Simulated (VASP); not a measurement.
A run of VASP 6.6.1:

File INCAR:

```
SYSTEM = Ga2O3
PREC = Accurate ; ENCUT = 600
EDIFF = 1E-6 ; ISMEAR = -1
SIGMA = 0.01 ; LREAL = Auto
LASPH = .True. ; NELM = 120
ALGO = Normal ; ISIF = 2
LWAVE = .False. ; LCHARG = .False.
GGA = CA ; NBANDS = 202
GGA_COMPAT = .False.
```

File KPOINTS:

```
Automatic mesh
0
Gamma
  1 1 1
  0.25 0.25 0.25
```

File POSCAR:

```
Ga2O3
1.0
    2.5289754500      1.4601046700      4.5413080100
   -5.0579508900      2.9202093400      9.0826160100
    0.0000000000     -5.8404185800      9.0826160400
Ga O
16 24
Direct
    0.8558413500      0.4279206750      0.4279206750
    0.6441586500      0.3220793250      0.3220793250
    0.1441586500      0.0720793250      0.0720793250
    0.3558413500      0.1779206750      0.1779206750
    0.8558413500      0.4279206750      0.9279206750
    0.6441586500      0.3220793250      0.8220793250
    0.1441586500      0.0720793250      0.5720793250
    0.3558413500      0.1779206750      0.6779206750
    0.8558413500      0.9279206750      0.4279206750
    0.6441586500      0.8220793250      0.3220793250
    0.1441586500      0.5720793250      0.0720793250
    0.3558413500      0.6779206750      0.1779206750
    0.8558413500      0.9279206750      0.9279206750
    0.6441586500      0.8220793250      0.8220793250
    0.1441586500      0.5720793250      0.5720793250
    0.3558413500      0.6779206750      0.6779206750
    0.7500000000      0.2234501550      0.0265498450
    0.4469003100      0.0265498450      0.3750000000
    0.0530996900      0.3750000000      0.2234501550
    0.2500000000      0.2765498450      0.4734501550
    0.9469003100      0.1250000000      0.2765498450
    0.5530996900      0.4734501550      0.1250000000
    0.7500000000      0.2234501550      0.5265498450
    0.4469003100      0.0265498450      0.8750000000
    0.0530996900      0.3750000000      0.7234501550
    0.2500000000      0.2765498450      0.9734501550
    0.9469003100      0.1250000000      0.7765498450
    0.5530996900      0.4734501550      0.6250000000
    0.7500000000      0.7234501550      0.0265498450
    0.4469003100      0.5265498450      0.3750000000
    0.0530996900      0.8750000000      0.2234501550
    0.2500000000      0.7765498450      0.4734501550
    0.9469003100      0.6250000000      0.2765498450
    0.5530996900      0.9734501550      0.1250000000
    0.7500000000      0.7234501550      0.5265498450
    0.4469003100      0.5265498450      0.8750000000
    0.0530996900      0.8750000000      0.7234501550
    0.2500000000      0.7765498450      0.9734501550
    0.9469003100      0.6250000000      0.7765498450
    0.5530996900      0.9734501550      0.6250000000
```

Potentials or basis: VASP PAW LDA potentials, release 64 (Ga_d, O).

Run with:

```console
$ cat potpaw_LDA.64/Ga_d/POTCAR potpaw_LDA.64/O/POTCAR > POTCAR
$ mpirun -np 1 vasp_std > vasp.out
```

Hardware: 1 thread of Intel Xeon 8259CL, on a shared host.

**Question.** How long does it take, and how much memory?

**Answer.** It took 13 min on 1 thread of Intel Xeon 8259CL, on a shared host, peak memory 0.56 GiB. Counts: scf iterations 17, k points 1.
